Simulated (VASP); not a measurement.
# MoS2 in VASP: further runs

The runs below take MoS2 through single point, with PBE, r2SCAN.

All numbers are computed with VASP 6.6.1; they aren't measurements. Logs are shortened: lines on timing, memory, paths and dates and some standing lists are left out, and cuts for length are marked.

## Step 1: The cell of the first run

The cell holds a slab with vacuum, 3 atoms: a = 3.120 Å, b = 3.120 Å, c = 30.573 Å, α = 90.00°, β = 90.00°, γ = 120.00°.

## Step 2: Single point, PBE (strain -2.0%)

Contents of INCAR:

```
PREC = Accurate
ENCUT = 520
EDIFF = 1E-7
ISMEAR = -1
SIGMA = 0.02
LREAL = False
LASPH = True
NELM = 80
ALGO = Normal
ISIF = 2
LWAVE = False
LCHARG = False
LDIPOL = True
IDIPOL = 3
DIPOL = 0.5 0.5 0.294
GGA = PE
NBANDS = 20
```

Contents of KPOINTS:

```
regular mesh
0
Gamma
  12 12 1
```

Contents of POSCAR:

```
MoS2
1.0
    3.1202007737      0.0000000000      0.0000000000
   -1.5601003868      2.7021731349      0.0000000000
    0.0000000000      0.0000000000     30.5725179208
Mo S
1 2
Direct
    0.3333333333      0.6666666667      0.2943820337
    0.6666666667      0.3333333333      0.3458407805
    0.6666666667      0.3333333333      0.2429232868
```

Potentials or basis: VASP PAW PBE potentials, release 64 (Mo_sv, S).

Started as:

```sh
$ cat potpaw_PBE.64/Mo_sv/POTCAR potpaw_PBE.64/S/POTCAR > POTCAR
$ mpirun -np 1 vasp_std > vasp.out
```

OUTCAR:

```text
PREC = Accurate
   ENCUT = 520
   EDIFF = 1E-7
   ISMEAR = -1
   LREAL = False
   LASPH = True
   NELM = 80
   ISIF = 2
   GGA = PE

 ion  position               nearest neighbor table
   1  0.333  0.667  0.294-   2 2.39   2 2.39   2 2.39   3 2.39   3 2.39   3 2.39
   2  0.667  0.333  0.346-   1 2.39   1 2.39   1 2.39
   3  0.667  0.333  0.243-   1 2.39   1 2.39   1 2.39

  LATTYP: Found a hexagonal cell.
 ALAT       =     3.1202007737
 C/A-ratio  =     9.7982534260

  Lattice vectors:

 A1 = (   3.1202007737,   0.0000000000,   0.0000000000)
 A2 = (  -1.5601003868,   2.7021731349,   0.0000000000)
 A3 = (   0.0000000000,   0.0000000000,  30.5725179208)

Analysis of symmetry for initial positions (statically):
=====================================================================
 Subroutine PRICEL returns:
 Original cell was already a primitive cell.

 Routine SETGRP: Setting up the symmetry group for a
 hexagonal supercell.

 Subroutine GETGRP returns: Found 12 space group operations
 (whereof  6 operations were pure point group operations)
 out of a pool of 24 trial point group operations.

The static configuration has the point symmetry C_3v.
 The point group associated with its full space group is D_3h.

Analysis of symmetry for dynamics (positions and initial velocities):
=====================================================================
 Subroutine PRICEL returns:
 Original cell was already a primitive cell.

 Routine SETGRP: Setting up the symmetry group for a
 hexagonal supercell.

 Subroutine GETGRP returns: Found 12 space group operations
 (whereof  6 operations were pure point group operations)
 out of a pool of 24 trial point group operations.

The dynamic configuration has the point symmetry C_3v.
 The point group associated with its full space group is D_3h.

 Subroutine INISYM returns: Found 12 space group operations
 (whereof  6 operations are pure point group operations),
 and found     1 'primitive' translations

----------------------------------------------------------------------------------------

                                     Primitive cell

  volume of cell :     257.7668

  direct lattice vectors                    reciprocal lattice vectors
     3.120200774  0.000000000  0.000000000     0.320492197  0.185036256  0.000000000
    -1.560100387  2.702173135  0.000000000     0.000000000  0.370072512  0.000000000
[... 86 lines left out ...]
   NFREE  =      0    steps in history (QN), initial steepest desc. (CG)
   ISIF   =      2    stress and relaxation
   ISYM   =      2    0-nonsym 1-usesym 2-fastsym
   POTIM  = 0.5000    time-step for ionic-motion
   TEBEG  =    0.0;   TEEND  =   0.0 temperature during run
   PSTRESS=    0.0 pullay stress
   NELECT =      26.0000    total number of electrons
   NUPDOWN=      -1.0000    fix difference up-down
   EMIN   =  10.00;   EMAX   =-10.00  energy-range for DOS
   EFERMI =   0.00;   METHOD = LEGACY
   ISMEAR =    -1;   SIGMA  =   0.02  broadening in eV -4-tet -1-fermi 0-gaus
   EFERMI_NEDOS =   21; number of points for ismear=-14 and -15
   IALGO  =     38    algorithm
   IMIX   =      4    mixing-type and parameters
     AMIX     =   0.40;   BMIX     =  1.00
     AMIX_MAG =   1.60;   BMIX_MAG =  1.00
  volume/ion in A,a.u.               =      85.92       579.83
  Fermi-wavevector in a.u.,A,eV,Ry     =   0.762062  1.440088  7.901427  0.580738
  Thomas-Fermi vector in A             =   1.861440
   LORBIT       =      0    0 simple, 1 ext, 2 COOP (PROOUT), +10 PAW based schemes
   GGA     = PE    functional components
   LHFCALC =     F    Hartree Fock is set to
   AEXX    =    0.0000 exact exchange contribution
   IVDW    =     0    specifies the selected vdW correction
   LEPSILON=     F    determine dielectric tensor
   LRPA    =     F    only Hartree local field effects (RPA)
 non-spin polarized calculation
  energy-cutoff  :      520.00
  volume of cell :      257.77
 maximum number of plane-waves:      6973
 NGX is ok and might be reduce to    24
   NGX = 11   NGY = 11   NGZ =113

 dipolmoment           0.000000      0.000000     -0.000009 electrons x Angstroem

 number of electron      26.0000000 magnetization

 dipolmoment           0.000000      0.000000      0.000000 electrons x Angstroem

 Free energy of the ion-electron system (eV)
  ---------------------------------------------------
  ext. energy  EPLUGINS =         0.00000000
  ---------------------------------------------------
  free energy    TOTEN  =       -21.81212296 eV

  energy without entropy =      -21.81212296  energy(sigma->0) =      -21.81212296

 E-fermi :  -2.6582     XC(G=0):  -2.5602

 val. band max:       -3.2156150277   @ k =   0.3333   0.3333   0.0000
 cond. band min:      -1.3238350754   @ k =   0.1667   0.1667   0.0000
 fundamental gap:      1.8917799523
 Fermi energy:        -2.6581631881

 k-point     1 :       0.0000    0.0000    0.0000
  band No.  band energies     occupation
      1     -64.0261      2.00000
      2     -38.2111      2.00000
      3     -37.9298      2.00000
      4     -37.9298      2.00000
      5     -17.5008      2.00000
      6     -16.1945      2.00000
[... 426 lines left out ...]
     19       4.4000      0.00000
     20       6.4476      0.00000

------------------------ aborting loop because EDIFF is reached ----------------------------------------

 vacuum level on the upper side and lower side of the slab       (xc-potential included)        -0.007        -0.007

  FORCE on cell =-STRESS in cart. coord.  units (eV):
  Direction    XX          YY          ZZ          XY          YZ          ZX
  --------------------------------------------------------------------------------------
  -------------------------------------------------------------------------------------
  Total        2.1014222      2.1014222      0.6271065      0.0000000      0.0000000      0.0000000
  in kB       13.0616179     13.0616179      3.8978488      0.0000000      0.0000000      0.0000000
  external PRESSURE =      10.0070282 kB  Pullay stress =       0.0000000 kB

 VOLUME and BASIS-vectors are now :
 -----------------------------------------------------------------------------
  energy-cutoff  :      520.00
  volume of cell :      257.77
      direct lattice vectors                 reciprocal lattice vectors
     3.120200774  0.000000000  0.000000000     0.320492197  0.185036256  0.000000000
    -1.560100387  2.702173135  0.000000000     0.000000000  0.370072512  0.000000000
     0.000000000  0.000000000 30.572517921     0.000000000  0.000000000  0.032709115

 POSITION                                       TOTAL-FORCE (eV/Angst)
 -----------------------------------------------------------------------------------
     -0.00000      1.80145      9.00000        -0.000000     -0.000000     -0.000000
      1.56010      0.90072     10.57322         0.000000     -0.000000      0.206842
      1.56010      0.90072      7.42678         0.000000      0.000000     -0.206842
 -----------------------------------------------------------------------------------
    total drift:                                0.000000     -0.000000      0.000015

  FREE ENERGIE OF THE ION-ELECTRON SYSTEM (eV)
  ---------------------------------------------------
  free  energy   TOTEN  =       -21.8121229616 eV

  energy  without entropy=      -21.8121229616  energy(sigma->0) =      -21.81212296

 vacuum level on the upper side and lower side of the slab         2.625         2.626
```

OSZICAR:

```text
N       E                     dE             d eps       ncg     rms          rms(c)
DAV:   1     0.151251316225E+03    0.15125E+03   -0.12847E+04  1064   0.975E+02
DAV:   2    -0.995429712668E+01   -0.16121E+03   -0.15623E+03  1092   0.208E+02
DAV:   3    -0.230614486571E+02   -0.13107E+02   -0.13038E+02  1024   0.544E+01
[... 17 lines left out ...]
DAV:  21    -0.218121205342E+02   -0.40696E-05   -0.12783E-07   768   0.745E-04    0.349E-04
DAV:  22    -0.218121218760E+02   -0.13418E-05   -0.20295E-08   748   0.378E-04    0.315E-04
DAV:  23    -0.218121227210E+02   -0.84504E-06   -0.96142E-09   676   0.382E-04    0.114E-04
DAV:  24    -0.218121228805E+02   -0.15950E-06    0.10097E-10   540   0.958E-05    0.117E-04
DAV:  25    -0.218121229616E+02   -0.81094E-07    0.12013E-10   484   0.896E-05
   1 F= -.21812123E+02 E0= -.21812123E+02  d E =-.125976E-13
```

stdout:

```text
POSCAR found type information on POSCAR MoS
 POSCAR found :  2 types and       3 ions
 scaLAPACK will be used
 LDA part: xc-table for (Slater+PW92), standard interpolation
 POSCAR, INCAR and KPOINTS ok, starting setup
 FFT: planning ... GRIDC
 FFT: planning ... GRID_SOFT
 FFT: planning ... GRID
 WAVECAR not read
 entering main loop
```

It took 2 min on 1 thread of Intel Xeon Platinum 8488C (Sapphire Rapids), shared host; peak memory 0.4 GiB.

Results:

```
Free energy            : -21.8121 eV
Largest force          : 0.207 eV/Å
Band gap on the k mesh : 1.89 eV, indirect (least direct gap 1.90 eV)
```

Forces on the atoms (eV/Å):
```
Mo   0.000  0.000  0.000
S    0.000  0.000  0.207
S    0.000  0.000 -0.207
```

Caveat: the cell differs from its parent crystal (strain -2.0%).

## Step 3: Single point, PBE

This run uses another cell than the first one, of 89.47 Å³/atom, 1.041 times its volume.

Contents of INCAR:

```
SYSTEM = MoS2
PREC     = Accurate       ! precision mode
ENCUT    = 520            ! plane-wave cutoff, eV
EDIFF    = 1E-6           ! SCF threshold, eV
ISMEAR   = -1             ! smearing method
SIGMA    = 0.02           ! smearing width, eV
LREAL    = .FALSE.        ! projectors in reciprocal space
LASPH    = .TRUE.         ! aspherical terms in the spheres
NELM     = 60             ! most SCF steps
ALGO     = Normal         ! electronic algorithm
ISIF     = 2              ! what is computed and relaxed
LWAVE    = .FALSE.        ! write WAVECAR
LCHARG   = .FALSE.        ! write CHGCAR
LDIPOL   = .TRUE.       
IDIPOL   = 3            
DIPOL    = 0.5 0.5 0.294
GGA      = PE             ! functional
NBANDS   = 20             ! bands
```

Contents of KPOINTS:

```
Automatic mesh
0
G
  12 12 1
  0 0 0
```

Contents of POSCAR:

```
MoS2
1.0
    3.1838783405      0.0000000000      0.0000000000
   -1.5919391702      2.7573195254      0.0000000000
    0.0000000000      0.0000000000     30.5725179208
Mo S
1 2
Direct
    0.3333333333      0.6666666667      0.2943820337
    0.6666666667      0.3333333333      0.3451609968
    0.6666666667      0.3333333333      0.2436030705
```

Potentials or basis: VASP PAW PBE potentials, release 64 (Mo_sv, S).

Started as:

```sh
$ cat potpaw_PBE.64/Mo_sv/POTCAR potpaw_PBE.64/S/POTCAR > POTCAR
$ mpirun -np 1 vasp_std > vasp.out
```

It took 1.8 min on 1 thread of Intel Xeon Platinum 8488C (Sapphire Rapids), shared host; peak memory 0.41 GiB.

It converged, with:

```yaml
Free_energy: -21.8509 eV
Largest_force: 0.186 eV/Å
Band_gap_on_the_k_mesh: 1.61 eV, indirect (least direct gap 1.66 eV)
```

Forces in eV/Å, atoms in the order of the input:
```
Mo   0.000  0.000  0.000
S    0.000  0.000  0.186
S    0.000  0.000 -0.186
```

Levels at points of the mesh, in eV from the valence-band top:
```csv
k point,band 10,band 11,band 12,band 13,band 14,band 15,band 16,band 17
"(0.00, 0.00, 0.00)",-1.78,-1.57,-1.57,0.00,2.73,2.73,3.00,3.00
"(0.50, 0.00, 0.00)",-3.23,-1.88,-1.04,-0.66,2.20,2.73,3.87,4.32
```

## Step 4: Single point, PBE (strain +2.0%)

Contents of INCAR:

```
ALGO     = Normal         # electronic algorithm
DIPOL    = 0.5 0.5 0.294
EDIFF    = 1E-6           # SCF threshold, eV
ENCUT    = 520            # plane-wave cutoff, eV
GGA      = PE             # functional
IDIPOL   = 3            
ISIF     = 2              # what is computed and relaxed
ISMEAR   = -1             # smearing method
LASPH    = T              # aspherical terms in the spheres
LCHARG   = F              # write CHGCAR
LDIPOL   = T            
LREAL    = F              # projectors in reciprocal space
LWAVE    = F              # write WAVECAR
NBANDS   = 20             # bands
NELM     = 60             # most SCF steps
PREC     = Accurate       # precision mode
SIGMA    = 0.02           # smearing width, eV
```

Contents of KPOINTS:

```
k-points
0
Gamma
  12 12 1
```

Contents of POSCAR:

```
MoS2
1.0
    3.2475559073      0.0000000000      0.0000000000
   -1.6237779536      2.8124659159      0.0000000000
    0.0000000000      0.0000000000     30.5725179208
Mo S
1 2
Direct
    0.3333333333      0.6666666667      0.2943820337
    0.6666666667      0.3333333333      0.3445156603
    0.6666666667      0.3333333333      0.2442484070
```

Started as:

```sh
$ cat potpaw_PBE.64/Mo_sv/POTCAR potpaw_PBE.64/S/POTCAR > POTCAR
$ mpirun -np 1 vasp_std > vasp.out
```

It took 1.8 min on 1 thread of Intel Xeon Platinum 8488C (Sapphire Rapids), shared host; peak memory 0.41 GiB.

The run converged. Its results:

| Property | Result |
| --- | --- |
| Free energy | -21.8173 eV |
| Largest force | 0.172 eV/Å |
| Band gap on the k mesh | 1.16 eV, indirect (least direct gap 1.46 eV) |

Forces on the atoms (eV/Å):
```
Mo   0.000  0.000  0.000
S    0.000  0.000  0.172
S    0.000  0.000 -0.172
```

Levels at points of the mesh, in eV from the valence-band top:
| k point | band 10 | band 11 | band 12 | band 13 | band 14 | band 15 | band 16 | band 17 |
| --- | --- | --- | --- | --- | --- | --- | --- | --- |
| (0.00, 0.00, 0.00) | -1.90 | -1.90 | -1.76 | 0.00 | 2.39 | 2.39 | 2.71 | 2.71 |
| (0.50, 0.00, 0.00) | -3.45 | -1.91 | -1.40 | -0.81 | 1.79 | 2.30 | 3.59 | 4.01 |

Caveat: the cell differs from its parent crystal (strain +2.0%).

## Step 5: Single point, r2SCAN (strain -2.0%)

Contents of POSCAR:

```
MoS2
1.0
    3.1202007737      0.0000000000      0.0000000000
   -1.5601003868      2.7021731349      0.0000000000
    0.0000000000      0.0000000000     30.5725179208
Mo S
1 2
Direct
    0.3333333333      0.6666666667      0.2943820337
    0.6666666667      0.3333333333      0.3458407805
    0.6666666667      0.3333333333      0.2429232868
```

Contents of INCAR.step1:

```
SYSTEM = MoS2
ALGO     = Normal         ! electronic algorithm
DIPOL    = 0.5 0.5 0.294
EDIFF    = 1E-4           ! SCF threshold, eV
ENCUT    = 520            ! plane-wave cutoff, eV
GGA      = PE             ! functional
IDIPOL   = 3            
ISMEAR   = 0              ! smearing method
LASPH    = .True.         ! aspherical terms in the spheres
LCHARG   = .False.        ! write CHGCAR
LDIPOL   = .True.       
LREAL    = .False.        ! projectors in reciprocal space
LWAVE    = .True.         ! write WAVECAR
NBANDS   = 20             ! bands
NELM     = 80             ! most SCF steps
PREC     = Accurate       ! precision mode
SIGMA    = 0.01           ! smearing width, eV
```

Contents of INCAR.step2:

```
SYSTEM = MoS2
ALGO     = Normal         ! electronic algorithm
DIPOL    = 0.5 0.5 0.294
EDIFF    = 1E-7           ! SCF threshold, eV
ENCUT    = 520            ! plane-wave cutoff, eV
IDIPOL   = 3            
ISIF     = 2              ! what is computed and relaxed
ISMEAR   = 0              ! smearing method
ISTART   = 1            
LASPH    = .True.         ! aspherical terms in the spheres
LCHARG   = .False.        ! write CHGCAR
LDIPOL   = .True.       
LMIXTAU  = .True.       
LREAL    = .False.        ! projectors in reciprocal space
LWAVE    = .False.        ! write WAVECAR
METAGGA  = R2SCAN         ! meta-GGA
NBANDS   = 20             ! bands
NELM     = 80             ! most SCF steps
PREC     = Accurate       ! precision mode
SIGMA    = 0.01           ! smearing width, eV
```

Contents of KPOINTS:

```
k-points
0
Gamma
  12 12 1
  0 0 0
```

Started as:

```sh
$ cat potpaw_PBE.64/Mo_sv/POTCAR potpaw_PBE.64/S/POTCAR > POTCAR
$ cp INCAR.step1 INCAR
$ mpirun -np 1 vasp_std > vasp.out
$ cp INCAR.step2 INCAR
$ mpirun -np 1 vasp_std > vasp.out
```

Run time: 9 min. Hardware: 1 thread of Intel Xeon Platinum 8488C (Sapphire Rapids), shared host; peak memory 0.43 GiB.

It converged, with:

```
Free energy            : -44.9596 eV
Largest force          : 0.007 eV/Å
Band gap on the k mesh : 2.02 eV, direct
```

Forces in eV/Å, atoms in the order of the input:
```
Mo   0.000  0.000  0.000
S    0.000  0.000  0.007
S    0.000  0.000 -0.007
```

Levels at points of the mesh, in eV from the valence-band top:
| k point | band 9 | band 10 | band 11 | band 12 | band 13 | band 14 | band 15 | band 16 | band 17 | band 18 |
| --- | --- | --- | --- | --- | --- | --- | --- | --- | --- | --- |
| (0.00, 0.00, 0.00) | -2.68 | -2.10 | -1.49 | -1.49 | -0.19 | 3.11 | 3.11 | 3.31 | 3.31 | 5.97 |
| (0.50, 0.00, 0.00) | -4.37 | -3.34 | -2.18 | -0.93 | -0.70 | 2.62 | 3.11 | 4.28 | 4.68 | 6.72 |

Caveat: the cell differs from its parent crystal (strain -2.0%); the PAW data sets were made with another functional, which shifts forces and pressure a little.

## Step 6: Single point, r2SCAN

This run uses another cell than the first one, of 89.47 Å³/atom, 1.041 times its volume.

Contents of POSCAR:

```
MoS2
1.0
    3.1838783405      0.0000000000      0.0000000000
   -1.5919391702      2.7573195254      0.0000000000
    0.0000000000      0.0000000000     30.5725179208
Mo S
1 2
Direct
    0.3333333333      0.6666666667      0.2943820337
    0.6666666667      0.3333333333      0.3451609968
    0.6666666667      0.3333333333      0.2436030705
```

Contents of INCAR.step1:

```
ALGO = Normal ; DIPOL = 0.5 0.5 0.294
EDIFF = 1E-4 ; ENCUT = 520
GGA = PE ; IDIPOL = 3
ISMEAR = 0 ; LASPH = True
LCHARG = False ; LDIPOL = True
LREAL = False ; LWAVE = True
NBANDS = 20 ; NELM = 80
PREC = Accurate ; SIGMA = 0.01
```

Contents of INCAR.step2:

```
ALGO = Normal ; DIPOL = 0.5 0.5 0.294
EDIFF = 1E-6 ; ENCUT = 520
IDIPOL = 3 ; ISIF = 2
ISMEAR = 0 ; ISTART = 1
LASPH = True ; LCHARG = False
LDIPOL = True ; LMIXTAU = True
LREAL = False ; LWAVE = False
METAGGA = R2SCAN ; NBANDS = 20
NELM = 80 ; PREC = Accurate
SIGMA = 0.01
```

Contents of KPOINTS:

```
k-points
0
Gamma
  12 12 1
```

Potentials or basis: VASP PAW PBE potentials, release 64 (Mo_sv, S).

Started as:

```sh
$ cat potpaw_PBE.64/Mo_sv/POTCAR potpaw_PBE.64/S/POTCAR > POTCAR
$ cp INCAR.step1 INCAR
$ mpirun -np 1 vasp_std > vasp.out
$ cp INCAR.step2 INCAR
$ mpirun -np 1 vasp_std > vasp.out
```

Run time: 9.8 min. Hardware: 1 thread of Intel Xeon Platinum 8488C (Sapphire Rapids), shared host; peak memory 0.41 GiB.

The run converged. Its results:

| Quantity | Value |
| --- | --- |
| Free energy | -45.0011 eV |
| Band gap on the k mesh | 1.69 eV, indirect (least direct gap 1.77 eV) |

Levels at points of the mesh, in eV from the valence-band top:
```csv
k point,band 10,band 11,band 12,band 13,band 14,band 15,band 16,band 17
"(0.00, 0.00, 0.00)",-1.91,-1.71,-1.71,0.00,2.89,2.89,3.15,3.15
"(0.50, 0.00, 0.00)",-3.43,-2.04,-1.17,-0.70,2.32,2.85,4.16,4.53
```

Caveat: the PAW data sets were made with another functional, which shifts forces and pressure a little.

## Step 7: Overview

```tsv
level	cell	smearing	gap on the mesh (eV)	largest force (eV/Å)
PBE	a = 3.120, b = 3.120, c = 30.573 Å, angles 90.0, 90.0, 120.0°, 3 atoms	fermi-dirac 0.02 eV	1.89	0.21
PBE	a = 3.184, b = 3.184, c = 30.573 Å, angles 90.0, 90.0, 120.0°, 3 atoms	fermi-dirac 0.02 eV	1.61	0.19
PBE	a = 3.248, b = 3.248, c = 30.573 Å, angles 90.0, 90.0, 120.0°, 3 atoms	fermi-dirac 0.02 eV	1.16	0.17
r2SCAN	a = 3.120, b = 3.120, c = 30.573 Å, angles 90.0, 90.0, 120.0°, 3 atoms	gaussian 0.01 eV	2.02	0.01
r2SCAN	a = 3.184, b = 3.184, c = 30.573 Å, angles 90.0, 90.0, 120.0°, 3 atoms	gaussian 0.01 eV	1.69	-
```

Alike in all rows: task single point; potentials or basis VASP PAW PBE potentials, release 64 (Mo_sv, S); no spin polarisation; k mesh 12 × 12 × 1; cutoff (eV) 520.

Caveats: the PAW data sets were made with another functional, which shifts forces and pressure a little (some runs).

Total energies depend on the potentials used, so only differences within one code and one set of settings carry meaning.
